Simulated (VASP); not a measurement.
# Sc (R-3) in VASP: a series of runs, part 3 of 3

VASP 6.6.1.

## 5. Single point, PBE

This run uses another cell than the first one, of 26.64 Å³/atom.

INCAR

```
ALGO = Fast ; EDIFF = 1E-6
ENCUT = 520 ; GGA = PE
ISIF = 2 ; ISMEAR = 0
LASPH = True ; LCHARG = True
LELF = True ; LREAL = False
LVHAR = True ; LWAVE = False
NBANDS = 42 ; NELM = 60
PREC = Accurate ; SIGMA = 0.1
```

KPOINTS

```
k-points
0
Gamma
  6 6 6
```

POSCAR

```
Sc
1.0
    6.4362804263      3.7159882367      1.1137823903
   -6.4362804263      3.7159882367      1.1137823903
    0.0000000000     -7.4319764735      1.1137823902
Sc
6
Direct
    0.4961884910      0.2287849157      0.0746030780
    0.0746030780      0.4961884910      0.2287849157
    0.2287849157      0.0746030780      0.4961884910
    0.5038115090      0.7712150843      0.9253969220
    0.9253969220      0.5038115090      0.7712150843
    0.7712150843      0.9253969220      0.5038115090
```

Potentials or basis: VASP PAW PBE potentials, release 64 (Sc_sv).

Launch:

```console
$ cat potpaw_PBE.64/Sc_sv/POTCAR > POTCAR
$ mpirun -np 1 vasp_std > vasp.out
```

OUTCAR:

```text
EDIFF = 1E-6
   ENCUT = 520
   GGA = PE
   ISIF = 2
   ISMEAR = 0
   LASPH = True
   LREAL = False
   NELM = 60
   PREC = Accurate

 ion  position               nearest neighbor table
   1  0.496  0.229  0.075-   2 3.04   3 3.04   4 3.12   6 3.16   5 3.16   5 3.27   6 3.27
   2  0.075  0.496  0.229-   1 3.04   3 3.04   5 3.12   6 3.16   4 3.16   4 3.27   6 3.27
   3  0.229  0.075  0.496-   2 3.04   1 3.04   6 3.12   5 3.16   4 3.16   4 3.27   5 3.27
   4  0.504  0.771  0.925-   5 3.04   6 3.04   1 3.12   3 3.16   2 3.16   2 3.27   3 3.27
   5  0.925  0.504  0.771-   4 3.04   6 3.04   2 3.12   3 3.16   1 3.16   1 3.27   3 3.27
   6  0.771  0.925  0.504-   5 3.04   4 3.04   3 3.12   2 3.16   1 3.16   1 3.27   2 3.27

  LATTYP: Found a trigonal (rhomboedric) cell.
 ALAT       =     7.5149707594
 COS(alpha) =    -0.4670513699

  Lattice vectors:

 A1 = (   6.4362804263,   3.7159882367,   1.1137823903)
 A2 = (  -6.4362804263,   3.7159882367,   1.1137823903)
 A3 = (   0.0000000000,  -7.4319764735,   1.1137823902)

Analysis of symmetry for initial positions (statically):
=====================================================================
 Subroutine PRICEL returns:
 Original cell was already a primitive cell.

 Routine SETGRP: Setting up the symmetry group for a
 trigonal (rhombohedral) supercell.

 Subroutine GETGRP returns: Found  6 space group operations
 (whereof  6 operations were pure point group operations)
 out of a pool of 12 trial point group operations.

The static configuration has the point symmetry S_6 .

Analysis of symmetry for dynamics (positions and initial velocities):
=====================================================================
 Subroutine PRICEL returns:
 Original cell was already a primitive cell.

 Routine SETGRP: Setting up the symmetry group for a
 trigonal (rhombohedral) supercell.

 Subroutine GETGRP returns: Found  6 space group operations
 (whereof  6 operations were pure point group operations)
 out of a pool of 12 trial point group operations.

The dynamic configuration has the point symmetry S_6 .

 Subroutine INISYM returns: Found  6 space group operations
 (whereof  6 operations are pure point group operations),
 and found     1 'primitive' translations

----------------------------------------------------------------------------------------

                                     Primitive cell

  volume of cell :     159.8310

  direct lattice vectors                    reciprocal lattice vectors
     6.436280426  3.715988237  1.113782390     0.077684620  0.044851236  0.299280484
    -6.436280426  3.715988237  1.113782390    -0.077684620  0.044851236  0.299280484
     0.000000000 -7.431976473  1.113782390     0.000000000 -0.089702473  0.299280484

  length of vectors
     7.514970759  7.514970759  7.514970759     0.312434540  0.312434540  0.312434540

  position of ions in fractional coordinates (direct lattice)
     0.496188491  0.228784916  0.074603078
     0.074603078  0.496188491  0.228784916
     0.228784916  0.074603078  0.496188491
     0.503811509  0.771215084  0.925396922
     0.925396922  0.503811509  0.771215084
[... 38 lines left out ...]
            Coordinates               Weight
  0.000000  0.000000  0.000000      1.000000
  0.166667  0.000000  0.000000      6.000000
  0.333333  0.000000  0.000000      6.000000
  0.500000 -0.000000  0.000000      3.000000
  0.166667  0.166667  0.000000      6.000000
  0.333333  0.166667  0.000000      6.000000
[... 16 lines left out ...]
  0.333333  0.333333  0.166667      6.000000
  0.500000  0.333333  0.166667      6.000000
 [... further k-points ...]
   k-points           NKPTS =     40   k-points in BZ     NKDIM =     40   number of bands    NBANDS=     42
   number of dos      NEDOS =    301   number of ions     NIONS =      6
   total plane-waves  NPLWV = 175616
   dimension x,y,z NGX =    56 NGY =   56 NGZ =   56
   dimension x,y,z NGXF=   112 NGYF=  112 NGZF=  112
   ions per type =               6
   NGX,Y,Z   is equivalent  to a cutoff of  12.39, 12.39, 12.39 a.u.
   NGXF,Y,Z  is equivalent  to a cutoff of  24.78, 24.78, 24.78 a.u.
 SYSTEM =  unknown system
   PREC   = accura    normal or accurate (medium, high low for compatibility)
   ISTART =      0    job   : 0-new  1-cont  2-samecut
   ICHARG =      2    charge: 1-file 2-atom 10-const
   ISPIN  =      1    spin polarized calculation?
   LNONCOLLINEAR =      F non collinear calculations
   LSORBIT =      F    spin-orbit coupling
   LASPH  =      T    aspherical Exc in radial PAW
   ENCUT  =  520.0 eV  38.22 Ry    6.18 a.u.  13.97 13.97 13.97*2*pi/ulx,y,z
   NELM   =     60;   NELMIN=  2; NELMDL= -5     # of ELM steps
   EDIFF  = 0.1E-05   stopping-criterion for ELM
   LREAL  =      F    real-space projection
   EDIFFG = 0.1E-04   stopping-criterion for IOM
   NSW    =      0    number of steps for IOM
   IBRION =     -1    ionic relax: 0-MD 1-quasi-New 2-CG
   NFREE  =      0    steps in history (QN), initial steepest desc. (CG)
   ISIF   =      2    stress and relaxation
   ISYM   =      2    0-nonsym 1-usesym 2-fastsym
   POTIM  = 0.5000    time-step for ionic-motion
   TEBEG  =    0.0;   TEEND  =   0.0 temperature during run
   PSTRESS=    0.0 pullay stress
   NELECT =      66.0000    total number of electrons
   NUPDOWN=      -1.0000    fix difference up-down
   EMIN   =  10.00;   EMAX   =-10.00  energy-range for DOS
   EFERMI =   0.00;   METHOD = LEGACY
   ISMEAR =     0;   SIGMA  =   0.10  broadening in eV -4-tet -1-fermi 0-gaus
   EFERMI_NEDOS =   21; number of points for ismear=-14 and -15
   IALGO  =     68    algorithm
   IMIX   =      4    mixing-type and parameters
     AMIX     =   0.40;   BMIX     =  1.00
     AMIX_MAG =   1.60;   BMIX_MAG =  1.00
  volume/ion in A,a.u.               =      26.64       179.77
  Fermi-wavevector in a.u.,A,eV,Ry     =   1.219090  2.303746 20.220720  1.486181
  Thomas-Fermi vector in A             =   2.354354
   LORBIT       =      0    0 simple, 1 ext, 2 COOP (PROOUT), +10 PAW based schemes
   GGA     = PE    functional components
   LHFCALC =     F    Hartree Fock is set to
   AEXX    =    0.0000 exact exchange contribution
   IVDW    =     0    specifies the selected vdW correction
   LEPSILON=     F    determine dielectric tensor
   LRPA    =     F    only Hartree local field effects (RPA)
 non-spin polarized calculation
 RMM-DIIS sequential band-by-band and
 Gauss-broadening in eV      SIGMA  =   0.10
  energy-cutoff  :      520.00
  volume of cell :      159.83
 maximum number of plane-waves:      4320
   NGX = 27   NGY = 27   NGZ = 27

 number of electron      65.9999997 magnetization

 Free energy of the ion-electron system (eV)
  ---------------------------------------------------
  ext. energy  EPLUGINS =         0.00000000
  ---------------------------------------------------
  free energy    TOTEN  =       -35.65762955 eV

  energy without entropy =      -35.58644780  energy(sigma->0) =      -35.62203868

 E-fermi :   3.2701     XC(G=0):  -9.4753

 val. band max:        3.2662603433   @ k =   0.3333  -0.1667  -0.3333
 cond. band min:       3.2749042602   @ k =   0.5000   0.5000   0.3333
 fundamental gap:      0.0086439169
 Fermi energy:         3.2701211325

 k-point     1 :       0.0000    0.0000    0.0000
  band No.  band energies     occupation
      1     -46.3020      2.00000
      2     -46.2359      2.00000
      3     -46.2339      2.00000
      4     -46.2339      2.00000
      5     -46.2271      2.00000
      6     -46.2271      2.00000
[... 1069 lines left out ...]
     41       4.6586      0.00000
     42       4.9126      0.00000

 [... further k-points ...]

------------------------ aborting loop because EDIFF is reached ----------------------------------------

  FORCE on cell =-STRESS in cart. coord.  units (eV):
  Direction    XX          YY          ZZ          XY          YZ          ZX
  --------------------------------------------------------------------------------------
  -------------------------------------------------------------------------------------
  Total        0.2664103      0.2664103      0.0437989      0.0000000      0.0000000      0.0000000
  in kB        2.6705496      2.6705496      0.4390487      0.0000003      0.0000000      0.0000000
  external PRESSURE =       1.9267159 kB  Pullay stress =       0.0000000 kB

 VOLUME and BASIS-vectors are now :
 -----------------------------------------------------------------------------
  energy-cutoff  :      520.00
  volume of cell :      159.83
      direct lattice vectors                 reciprocal lattice vectors
     6.436280426  3.715988237  1.113782390     0.077684620  0.044851236  0.299280484
    -6.436280426  3.715988237  1.113782390    -0.077684620  0.044851236  0.299280484
     0.000000000 -7.431976473  1.113782390     0.000000000 -0.089702473  0.299280484

 POSITION                                       TOTAL-FORCE (eV/Angst)
 -----------------------------------------------------------------------------------
      1.72108      2.13954      0.89055         0.014580     -0.002927     -0.025266
     -2.71344      0.42073      0.89055        -0.004755      0.014090     -0.025266
      0.99236     -2.56027      0.89055        -0.009825     -0.011163     -0.025266
     -1.72108     -2.13954      2.45079        -0.014580      0.002927      0.025266
      2.71344     -0.42073      2.45079         0.004755     -0.014090      0.025266
     -0.99236      2.56027      2.45079         0.009825      0.011163      0.025266
 -----------------------------------------------------------------------------------
    total drift:                                0.000000     -0.000000      0.000000

  FREE ENERGIE OF THE ION-ELECTRON SYSTEM (eV)
  ---------------------------------------------------
  free  energy   TOTEN  =       -35.6576295505 eV

  energy  without entropy=      -35.5864477996  energy(sigma->0) =      -35.62203868
```

It took 6.3 min on 1 thread of Intel Xeon 6975P-C (Granite Rapids), shared host; peak memory 0.51 GiB.

Results:

| Property | Result |
| --- | --- |
| Free energy | -35.6576 eV |
| Pressure | 0.2 GPa |
| Largest force | 0.029 eV/Å |
| Band gap on the k mesh | zero (bands 33 and 34 overlap by 0.56 eV) |

Forces on the atoms (eV/Å):
```
Sc   0.015 -0.003 -0.025
Sc  -0.005  0.014 -0.025
Sc  -0.010 -0.011 -0.025
Sc  -0.015  0.003  0.025
Sc   0.005 -0.014  0.025
Sc   0.010  0.011  0.025
```

The gap in the log of VASP goes by the Fermi energy; the results here count the filled bands.